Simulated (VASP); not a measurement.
# B3Ir (P6_3/mmc) in VASP: single point with PBE

Aim: the single point of B3Ir with PBE.

Program: VASP 6.6.1. These are calculated values, not measurements. Logs are shortened: lines on timing, memory, paths and dates and some standing lists are left out, and cuts for length are marked.

## 1. The cell of the first run

Symmetry: P6_3/mmc, No. 194, hexagonal system. The conventional cell has a = 4.308 Å, b = 4.308 Å, c = 4.891 Å, α = 90.00°, β = 90.00°, γ = 120.00°. Within 2.3 Å of B (site symmetry mm2) lie 2 B at 1.70 Å and 2 Ir at 2.17 Å. Ir (site symmetry -6m2) has 12 B at 2.17 to 2.63 Å within 2.9 Å.

## 2. Single point, PBE

The input, INCAR:

```
PREC = Accurate
ENCUT = 1230
EDIFF = 1E-6
ISMEAR = 0
SIGMA = 0.1
LREAL = F
LASPH = T
NELM = 120
ALGO = Normal
ISIF = 2
LWAVE = F
LCHARG = F
GGA = PE
NBANDS = 36
GGA_COMPAT = F
```

The input, KPOINTS:

```
Automatic mesh
0
Gamma
  12 12 8
```

The input, POSCAR:

```
B3Ir
1.0
    4.3075827296      0.0000000000      0.0000000000
   -2.1537913648      3.7304760728      0.0000000000
    0.0000000000      0.0000000000      4.8912285160
B Ir
6 2
Direct
    0.7978645054      0.5957290107      0.2500000000
    0.2021354946      0.7978645054      0.7500000000
    0.4042709893      0.2021354946      0.2500000000
    0.2021354946      0.4042709893      0.7500000000
    0.7978645054      0.2021354946      0.2500000000
    0.5957290107      0.7978645054      0.7500000000
    0.3333333333      0.6666666667      0.2500000000
    0.6666666667      0.3333333333      0.7500000000
```

Potentials or basis: VASP PAW PBE potentials, release 64 (B_h, Ir_sv_GW).

Command:

```
$ cat potpaw_PBE.64/B_h/POTCAR potpaw_PBE.64/Ir_sv_GW/POTCAR > POTCAR
$ mpirun -np 1 vasp_std > vasp.out
```

OUTCAR:

```text
PREC = Accurate
   ENCUT = 1230
   EDIFF = 1E-6
   ISMEAR = 0
   LREAL = F
   LASPH = T
   NELM = 120
   ISIF = 2
   GGA = PE

 ion  position               nearest neighbor table
   1  0.798  0.596  0.250-   7 2.17   7 2.17
   2  0.202  0.798  0.750-   8 2.17   8 2.17
   3  0.404  0.202  0.250-   7 2.17   7 2.17
   4  0.202  0.404  0.750-   8 2.17   8 2.17
   5  0.798  0.202  0.250-   7 2.17   7 2.17
   6  0.596  0.798  0.750-   8 2.17   8 2.17
   7  0.333  0.667  0.250-   1 2.17   3 2.17   5 2.17   5 2.17   1 2.17   3 2.17
   8  0.667  0.333  0.750-   4 2.17   6 2.17   2 2.17   2 2.17   4 2.17   6 2.17

  LATTYP: Found a hexagonal cell.
 ALAT       =     4.3075827296
 C/A-ratio  =     1.1354926470

  Lattice vectors:

 A1 = (   4.3075827296,   0.0000000000,   0.0000000000)
 A2 = (  -2.1537913648,   3.7304760728,   0.0000000000)
 A3 = (   0.0000000000,   0.0000000000,   4.8912285160)

Analysis of symmetry for initial positions (statically):
=====================================================================
 Subroutine PRICEL returns:
 Original cell was already a primitive cell.

 Routine SETGRP: Setting up the symmetry group for a
 hexagonal supercell.

 Subroutine GETGRP returns: Found 24 space group operations
 (whereof 12 operations were pure point group operations)
 out of a pool of 24 trial point group operations.

The static configuration has the point symmetry D_3d.
 The point group associated with its full space group is D_6h.

Analysis of symmetry for dynamics (positions and initial velocities):
=====================================================================
 Subroutine PRICEL returns:
 Original cell was already a primitive cell.

 Routine SETGRP: Setting up the symmetry group for a
 hexagonal supercell.

 Subroutine GETGRP returns: Found 24 space group operations
 (whereof 12 operations were pure point group operations)
 out of a pool of 24 trial point group operations.

The dynamic configuration has the point symmetry D_3d.
 The point group associated with its full space group is D_6h.

 Subroutine INISYM returns: Found 24 space group operations
 (whereof 12 operations are pure point group operations),
 and found     1 'primitive' translations

----------------------------------------------------------------------------------------

                                     Primitive cell

  volume of cell :      78.5988

  direct lattice vectors                    reciprocal lattice vectors
     4.307582730  0.000000000  0.000000000     0.232148762  0.134031151  0.000000000
    -2.153791365  3.730476073  0.000000000     0.000000000  0.268062301  0.000000000
     0.000000000  0.000000000  4.891228516     0.000000000  0.000000000  0.204447614

  length of vectors
     4.307582730  4.307582730  4.891228516     0.268062301  0.268062301  0.204447614

  position of ions in fractional coordinates (direct lattice)
     0.797864505  0.595729011  0.250000000
     0.202135495  0.797864505  0.750000000
     0.404270989  0.202135495  0.250000000
     0.202135495  0.404270989  0.750000000
     0.797864505  0.202135495  0.250000000
     0.595729011  0.797864505  0.750000000
     0.333333333  0.666666667  0.250000000
     0.666666667  0.333333333  0.750000000

  ion indices of the primitive-cell ions
   primitive index   ion index
                 1           1
                 2           2
                 3           3
                 4           4
                 5           5
                 6           6
                 7           7
                 8           8

----------------------------------------------------------------------------------------

 KPOINTS: Automatic mesh

Automatic generation of k-mesh.
 Grid dimensions read from file:
 generate k-points for:   12   12    8

 Generating k-lattice:

  Cartesian coordinates                     Fractional coordinates (reciprocal lattice)
     0.019345730  0.011169263  0.000000000     0.083333333  0.000000000  0.000000000
     0.000000000  0.022338525  0.000000000     0.000000000  0.083333333  0.000000000
     0.000000000  0.000000000  0.025555952     0.000000000  0.000000000  0.125000000

  Length of vectors
     0.022338525  0.022338525  0.025555952

  Shift w.r.t. Gamma in fractional coordinates (k-lattice)
     0.000000000  0.000000000  0.000000000

 Subroutine IBZKPT returns following result:
 ===========================================

 Found     95 irreducible k-points:

 Following reciprocal coordinates:
            Coordinates               Weight
  0.000000  0.000000  0.000000      1.000000
  0.083333  0.000000  0.000000      6.000000
  0.166667  0.000000  0.000000      6.000000
  0.250000  0.000000  0.000000      6.000000
  0.333333  0.000000  0.000000      6.000000
  0.416667  0.000000  0.000000      6.000000
[... 16 lines left out ...]
  0.250000  0.000000  0.125000     12.000000
  0.333333  0.000000  0.125000     12.000000
 [... further k-points ...]
   k-points           NKPTS =     95   k-points in BZ     NKDIM =     95   number of bands    NBANDS=     36
   number of dos      NEDOS =    301   number of ions     NIONS =      8
   total plane-waves  NPLWV = 140000
   dimension x,y,z NGX =    50 NGY =   50 NGZ =   56
   dimension x,y,z NGXF=   100 NGYF=  100 NGZF=  112
   ions per type =               6   2
   NGX,Y,Z   is equivalent  to a cutoff of  19.30, 19.30, 19.03 a.u.
   NGXF,Y,Z  is equivalent  to a cutoff of  38.59, 38.59, 38.07 a.u.
 SYSTEM =  unknown system
   PREC   = accura    normal or accurate (medium, high low for compatibility)
   ISTART =      0    job   : 0-new  1-cont  2-samecut
   ICHARG =      2    charge: 1-file 2-atom 10-const
   ISPIN  =      1    spin polarized calculation?
   LNONCOLLINEAR =      F non collinear calculations
   LSORBIT =      F    spin-orbit coupling
   LASPH  =      T    aspherical Exc in radial PAW
   ENCUT  = 1230.0 eV  90.40 Ry    9.51 a.u.  12.32 12.32 13.99*2*pi/ulx,y,z
   NELM   =    120;   NELMIN=  2; NELMDL= -5     # of ELM steps
   EDIFF  = 0.1E-05   stopping-criterion for ELM
   LREAL  =      F    real-space projection
   EDIFFG = 0.1E-04   stopping-criterion for IOM
   NSW    =      0    number of steps for IOM
   IBRION =     -1    ionic relax: 0-MD 1-quasi-New 2-CG
   NFREE  =      0    steps in history (QN), initial steepest desc. (CG)
   ISIF   =      2    stress and relaxation
   ISYM   =      2    0-nonsym 1-usesym 2-fastsym
   POTIM  = 0.5000    time-step for ionic-motion
   TEBEG  =    0.0;   TEEND  =   0.0 temperature during run
   PSTRESS=    0.0 pullay stress
   NELECT =      52.0000    total number of electrons
   NUPDOWN=      -1.0000    fix difference up-down
   EMIN   =  10.00;   EMAX   =-10.00  energy-range for DOS
   EFERMI =   0.00;   METHOD = LEGACY
   ISMEAR =     0;   SIGMA  =   0.10  broadening in eV -4-tet -1-fermi 0-gaus
   EFERMI_NEDOS =   21; number of points for ismear=-14 and -15
   IALGO  =     38    algorithm
   IMIX   =      4    mixing-type and parameters
     AMIX     =   0.40;   BMIX     =  1.00
     AMIX_MAG =   1.60;   BMIX_MAG =  1.00
  volume/ion in A,a.u.               =       9.82        66.30
  Fermi-wavevector in a.u.,A,eV,Ry     =   1.426496  2.695687 27.686384  2.034892
  Thomas-Fermi vector in A             =   2.546767
   LORBIT       =      0    0 simple, 1 ext, 2 COOP (PROOUT), +10 PAW based schemes
   GGA     = PE    functional components
   LHFCALC =     F    Hartree Fock is set to
   AEXX    =    0.0000 exact exchange contribution
   IVDW    =     0    specifies the selected vdW correction
   LEPSILON=     F    determine dielectric tensor
   LRPA    =     F    only Hartree local field effects (RPA)
 non-spin polarized calculation
 Gauss-broadening in eV      SIGMA  =   0.10
  energy-cutoff  :     1230.00
  volume of cell :       78.60
 maximum number of plane-waves:      7768
 NGX is ok and might be reduce to    50

 number of electron      52.0000000 magnetization

 Free energy of the ion-electron system (eV)
  ---------------------------------------------------
  ext. energy  EPLUGINS =         0.00000000
  ---------------------------------------------------
  free energy    TOTEN  =       -54.95762891 eV

  energy without entropy =      -54.95170565  energy(sigma->0) =      -54.95466728

 E-fermi :   8.7788     XC(G=0): -12.4286

 val. band max:        8.7682723634   @ k =   0.4167   0.1667   0.2500
 cond. band min:       8.7899173412   @ k =   0.1667   0.0833   0.0000
 fundamental gap:      0.0216449778
 Fermi energy:         8.7787873623

 k-point     1 :       0.0000    0.0000    0.0000
  band No.  band energies     occupation
      1     -83.6812      2.00000
      2     -83.6798      2.00000
      3     -40.6021      2.00000
      4     -40.6021      2.00000
      5     -40.5863      2.00000
      6     -40.5863      2.00000
[... 28 lines left out ...]
     35      15.2394      0.00000
     36      15.4307      0.00000

 k-point     2 :       0.0833    0.0000    0.0000
  band No.  band energies     occupation
      1     -83.6812      2.00000
      2     -83.6798      2.00000
      3     -40.6023      2.00000
      4     -40.6019      2.00000
      5     -40.5864      2.00000
      6     -40.5861      2.00000
[... 28 lines left out ...]
     35      15.3704      0.00000
     36      15.4787      0.00000

 k-point     3 :       0.1667    0.0000    0.0000
  band No.  band energies     occupation
      1     -83.6811      2.00000
      2     -83.6799      2.00000
      3     -40.6026      2.00000
      4     -40.6013      2.00000
      5     -40.5868      2.00000
      6     -40.5856      2.00000
[... 28 lines left out ...]
     35      15.1454      0.00000
     36      15.4749      0.00000
[... 742 lines left out ...]
 k-point    23 :       0.2500    0.0000    0.1250
  band No.  band energies     occupation
      1     -83.6810      2.00000
      2     -83.6800      2.00000
      3     -40.6024      2.00000
      4     -40.6001      2.00000
      5     -40.5880      2.00000
      6     -40.5857      2.00000
[... 28 lines left out ...]
     35      14.6333      0.00000
     36      15.2638      0.00000

 k-point    24 :       0.3333    0.0000    0.1250
  band No.  band energies     occupation
      1     -83.6809      2.00000
      2     -83.6802      2.00000
      3     -40.6028      2.00000
      4     -40.5993      2.00000
      5     -40.5887      2.00000
      6     -40.5851      2.00000
[... 28 lines left out ...]
     35      14.5572      0.00000
     36      15.2119      0.00000

 [... further k-points ...]

------------------------ aborting loop because EDIFF is reached ----------------------------------------

  FORCE on cell =-STRESS in cart. coord.  units (eV):
  Direction    XX          YY          ZZ          XY          YZ          ZX
  --------------------------------------------------------------------------------------
  -------------------------------------------------------------------------------------
  Total       -0.0983511     -0.0983511     -0.0213503      0.0000000      0.0000000      0.0000000
  in kB       -2.0048143     -2.0048143     -0.4352105      0.0000000      0.0000000      0.0000000
  external PRESSURE =      -1.4816130 kB  Pullay stress =       0.0000000 kB

 VOLUME and BASIS-vectors are now :
 -----------------------------------------------------------------------------
  energy-cutoff  :     1230.00
  volume of cell :       78.60
      direct lattice vectors                 reciprocal lattice vectors
     4.307582730  0.000000000  0.000000000     0.232148762  0.134031151  0.000000000
    -2.153791365  3.730476073  0.000000000     0.000000000  0.268062301  0.000000000
     0.000000000  0.000000000  4.891228516     0.000000000  0.000000000  0.204447614

 POSITION                                       TOTAL-FORCE (eV/Angst)
 -----------------------------------------------------------------------------------
      2.15379      2.22235      1.22281        -0.000000     -0.006846      0.000000
     -0.84772      2.97641      3.66842         0.005929     -0.003423     -0.000000
      1.30607      0.75406      1.22281         0.005929      0.003423     -0.000000
     -0.00000      1.50812      3.66842         0.000000      0.006846      0.000000
      3.00151      0.75406      1.22281        -0.005929      0.003423      0.000000
      0.84772      2.97641      3.66842        -0.005929     -0.003423      0.000000
     -0.00000      2.48698      1.22281         0.000000      0.000000     -0.000000
      2.15379      1.24349      3.66842        -0.000000      0.000000     -0.000000
 -----------------------------------------------------------------------------------
    total drift:                               -0.000000      0.000000      0.000000

  FREE ENERGIE OF THE ION-ELECTRON SYSTEM (eV)
  ---------------------------------------------------
  free  energy   TOTEN  =       -54.9576289144 eV

  energy  without entropy=      -54.9517056528  energy(sigma->0) =      -54.95466728
```

Wall time 21 min (1 thread of Intel Xeon Platinum 8375C at 2.90GHz (Ice Lake), shared host); peak memory 0.96 GiB.

What came out:

```yaml
Free_energy: -54.9576 eV
Pressure: -0.1 GPa
Largest_force: 0.007 eV/Å
Band_gap_on_the_k_mesh: zero (bands 26 and 27 overlap by 0.57 eV)
```

Forces in eV/Å, atoms in the order of the input:
```
B    0.000 -0.007  0.000
B    0.006 -0.003  0.000
B    0.006  0.003  0.000
B    0.000  0.007  0.000
B   -0.006  0.003  0.000
B   -0.006 -0.003  0.000
Ir   0.000  0.000  0.000
Ir   0.000  0.000  0.000
```

Caveat: spin-orbit coupling is left out, which moves the levels of the heavy elements.

The gap in the log of VASP goes by the Fermi energy; the results here count the filled bands.